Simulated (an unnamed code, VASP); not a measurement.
One calculation of AlNi, two programs

The input INCAR:

```
SYSTEM = AlNi
PREC     = Accurate       ! precision mode
ENCUT    = 600            ! plane-wave cutoff, eV
EDIFF    = 1E-6           ! SCF threshold, eV
ISMEAR   = -1             ! smearing method
SIGMA    = 0.05           ! smearing width, eV
LREAL    = .False.        ! projectors in reciprocal space
LASPH    = .True.         ! aspherical terms in the spheres
NELM     = 150            ! most SCF steps
ALGO     = Normal         ! electronic algorithm
ISIF     = 3              ! what is computed and relaxed
LWAVE    = .False.        ! write WAVECAR
LCHARG   = .False.        ! write CHGCAR
ISPIN    = 2              ! spin polarisation
MAGMOM   = 1 0            ! initial moments
LORBIT   = 11             ! projections on sites
LMAXMIX  = 4              ! l up to which the mixer works
GGA      = PS             ! functional
IBRION   = 2              ! ionic algorithm
NSW      = 80             ! ionic steps
EDIFFG   = -0.005         ! ionic threshold
```

KPOINTS

```
Automatic mesh
0
Gamma
  10 10 9
  0 0 0
```

File POSCAR:

```
AlNi
1.0
    1.9386940000     -1.9531901500      0.0000000000
    1.9386940000      1.9531901500      0.0000000000
    0.0000000000      0.0000000000      3.0994300413
Ni Al
1 1
Direct
    0.5000000000      0.5000000000      0.5000000000
    0.0000000000      0.0000000000      0.0000000000
```

input.yaml

```yaml
crystal:
  lattice:
    - [1.938694, -1.95319015, 0.0]
    - [1.938694, 1.95319015, 0.0]
    - [0.0, 0.0, 3.0994300413]
  atoms:
    - { symbol: Ni, position: [0.5, 0.5, 0.5], spin: 1.0 }
    - { symbol: Al, position: [0.0, 0.0, 0.0] }
kpoints:
  mp_grid: { grid: [10, 10, 9] }
scf:
  occupations: { method: fermi_dirac, width: 0.05 }
hamiltonian:
  xc: pbesol
  pseudopotentials: { kind: all_electron, lapw: { basis_error: 0.001 } }
magnetization:
  spin_polarized: true
output:
  forces: true
  stress: true
relax:
  f_tol: 0.005
  max_steps: 60
  cell: {}
```

Alike in both runs: task relaxation of cell and atoms; functional PBEsol; k mesh 10 × 10 × 9; occupations fermi-dirac, width 0.05 eV; collinear spin.

|  | VASP | unnamed code |
| --- | --- | --- |
| version | VASP 6.6.1 | unnamed code |
| potentials or method | VASP PAW PBE potentials, release 64 (Ni, Al), cutoff 600 eV | all-electron LAPW, scalar-relativistic |

|  | VASP | unnamed code | unnamed code less VASP |
| --- | --- | --- | --- |
| net moment per atom (μB) | 0.00 | 0.00 | 0.000 |
| relaxed volume (Å³/atom) | 11.73 | 11.72 | -0.011 |
| relaxed length of the cell vector where the two differ most in proportion (Å) | 2.868 | 2.865 | -0.0032 |

VASP's potentials were made for PBE, not for PBEsol. The unnamed code ran all-electron here, and VASP with PAW potentials.

Run times:

|  | VASP | unnamed code |
| --- | --- | --- |
| wall time | not given | 129 s |
| run on | 1 core | 2 threads |
| processor | AMD EPYC 9R45 (Zen 5) | Intel Xeon Platinum 8259CL (Skylake/Cascade Lake) |
| launch command | `mpirun -np 1 vasp_std > vasp.out` | `dft run input.yaml --threads 2 --pin off --max-ram 6144MiB --backend cpu --events-out ev --progress --plain --runs-dir out` |

Each time is that of a single run on a host shared with other jobs, which can slow it. The unnamed code's time covers its whole relaxation, of 6 steps. The unnamed code was a development build.
